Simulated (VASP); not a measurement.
Set up this calculation in VASP 6.6.1, as the native input.

```yaml
Task: single point
Functional: PBE
Potentials_or_basis: VASP PAW PBE potentials, release 64 (P, As, Ga_d)
Cutoff: 500 eV
k_mesh: 6 × 6 × 4
Occupations: gaussian, width 0.01 eV
Spin: no spin polarisation
Dipole_correction: no
Further_INCAR_settings: ALGO = Normal; EDIFF = 1e-06; NBANDS = 26
```

The structure of Ga2AsP lies in POSCAR:

```
Ga2AsP
1.0
    3.9183897683      0.0000000000      0.0000000000
   -1.9591948842      3.3934250813      0.0000000000
    0.0000000000      0.0000000000      6.4588142349
P As Ga
1 1 2
Direct
    0.6666666667      0.3333333333     -0.0001326269
    0.3333333333      0.6666666667      0.4988408438
    0.6666666667      0.3333333333      0.6329185597
    0.3333333333      0.6666666667      0.1183732232
```

One way to write it, as run:

INCAR

```
SYSTEM = Ga2AsP
  ALGO = Normal
  EDIFF = 1E-6
  ENCUT = 500
  GGA = PE
  GGA_COMPAT = .FALSE.
  ISIF = 2
  ISMEAR = 0
  LASPH = .TRUE.
  LCHARG = .FALSE.
  LREAL = .FALSE.
  LWAVE = .FALSE.
  NBANDS = 26
  NELM = 120
  PREC = Accurate
  SIGMA = 0.01
```

KPOINTS

```
k-points
0
G
  6 6 4
  0 0 0
```

Potentials or basis: VASP PAW PBE potentials, release 64 (P, As, Ga_d).

The run is started by

```bash
$ cat potpaw_PBE.64/P/POTCAR potpaw_PBE.64/As/POTCAR potpaw_PBE.64/Ga_d/POTCAR > POTCAR
$ mpirun -np 1 vasp_std > vasp.out
```

Results of the run:

The pressure is 2.7 GPa, the largest force is 0.068 eV/Å and the band gap on the k mesh is 0.88 eV.

It took 56 s on 1 thread of AMD EPYC (Zen 3), on a shared host, peak memory 0.19 GiB.
